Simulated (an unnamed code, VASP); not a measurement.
# One calculation of ZrO2, two programs

```
Zr O
1.0
     0.00000    2.67195    2.67195
     2.67195    0.00000    2.67195
     2.67195    2.67195    0.00000
Zr O
1 2
Cartesian
  0.0000 0.0000 0.0000
  1.3360 1.3360 1.3360
  4.0079 4.0079 4.0079
```

Change from the starting cell: hydrostatic strain +5.0%.

Alike in both runs: task single point; functional PBE; k mesh 8 × 8 × 8; occupations fermi-dirac, width 0.02 eV; no spin polarisation.

```csv
,VASP,unnamed code
version,VASP 6.6.1,unnamed code
potentials or method,"VASP PAW PBE potentials, release 64 (Zr_sv, O)","plane waves, PAW"
plane-wave cutoff (eV),600,420
valence electrons in the cell,24,24
```

|  | VASP | unnamed code | unnamed code less VASP |
| --- | --- | --- | --- |
| gap on the k mesh at the Fermi level (eV) | 2.94 | 2.94 | +0.005 |
| pressure (GPa) | -23.4 | -23.4 | +0.01 |

How long it took:

- unnamed code: 2 s of wall time on 2 threads (processor not recorded), started by `dft run input.yaml --threads 2 --pin off --max-ram 2211MiB --backend cpu --events-out ev --progress --plain --runs-dir out`.

Each run was timed once on a shared host, so it is rough. A run may also have computed things that aren't shown. The unnamed code was a development build.
